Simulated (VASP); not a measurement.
A run of VASP 6.6.1:

The input INCAR:

```
SYSTEM = Pt
PREC = Accurate
ENCUT = 500
EDIFF = 1E-7
ISMEAR = 0
SIGMA = 0.1
LREAL = .FALSE.
LASPH = .TRUE.
NELM = 120
ALGO = Normal
ISIF = 3
LWAVE = .FALSE.
LCHARG = .FALSE.
IBRION = 2
NSW = 100
EDIFFG = -0.002
GGA_COMPAT = .FALSE.
NELMIN = 4
```

The input KPOINTS:

```
regular mesh
0
G
  18 18 18
  0 0 0
```

Contents of POSCAR:

```
Pt
1.0
    0.0000000000      1.9600000000      1.9600000000
    1.9600000000      0.0000000000      1.9600000000
    1.9600000000      1.9600000000      0.0000000000
Pt
1
Direct
    0.0000000000      0.0000000000      0.0000000000
```

Potentials or basis: VASP PAW LDA potentials, release 64 (Pt).

Command:

```sh
$ cat potpaw_LDA.64/Pt/POTCAR > POTCAR
$ mpirun -np 1 vasp_std > vasp.out
```

Hardware: 1 thread of Intel(R) Xeon(R) Processor (Emerald Rapids), on a shared host.

Problem. Estimate the wall time of this run.

Solution. It took 57 s on 1 thread of Intel(R) Xeon(R) Processor (Emerald Rapids), on a shared host, peak memory 0.15 GiB. Counts: scf iterations 29, k points 195, ion steps 4.
